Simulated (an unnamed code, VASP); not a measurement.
## One calculation of AlIn2N3, two programs

```
Al In N
1.0
     5.06815   -2.91696    0.00000
     5.06815    2.91696    0.00000
     0.00000    0.00000    5.41771
Al In N
2 4 6
Direct
  0.34069 0.65931 0.98919
  0.65931 0.34069 0.48919
  0.98741 0.33605 0.98710
  0.66395 0.01259 0.98710
  0.01259 0.66395 0.48710
  0.33605 0.98741 0.48710
  0.96991 0.33236 0.38577
  0.66764 0.03009 0.38577
  0.03009 0.66764 0.88577
  0.33236 0.96991 0.88577
  0.36896 0.63104 0.33707
  0.63104 0.36896 0.83707
```

Change from the starting cell: equal strain along all axes, cell held, atoms relaxed: -1.5 %.

Alike in both runs: functional PBE; k mesh 6 × 6 × 6; occupations gaussian, width 0.02 eV; no spin polarisation.

The unnamed code relaxed the structure, and its values are those at the end. VASP's run is a single point on that final structure, the one shown.

|  | VASP | unnamed code |
| --- | --- | --- |
| version | VASP 6.6.1 | unnamed code |
| potentials or method | VASP PAW PBE potentials, release 64 (Al, In_d, N) | scalar-relativistic, plane waves, PAW |
| plane-wave cutoff (eV) | 520 | 420 |
| valence electrons in the cell | 88 | 88 |

|  | VASP | unnamed code | unnamed code less VASP |
| --- | --- | --- | --- |
| gap on the k mesh at the Fermi level (eV) | 1.07 | 1.07 | +0.003 |
| least direct gap on the mesh (eV) | 1.07 | 1.07 | +0.003 |
| pressure (GPa) | 7.3 | 7.2 | -0.10 |
| rms of the force components (eV/Å) | 0.016 | 0.003 | -0.0131 |

The unnamed code's warnings: stress scf threshold loose.

How long it took:

- unnamed code: 90 s of wall time on 2 threads of an Arm Neoverse V1, started by `dft run input.yaml --threads 2 --pin off --max-ram 5120MiB --backend cpu --events-out ev --progress --plain --runs-dir out`.

Each time is that of a single run on a shared host, so it is rough. The unnamed code's time covers its whole relaxation, of 3 steps. The unnamed code was a development build. These times show the scale of the cost.
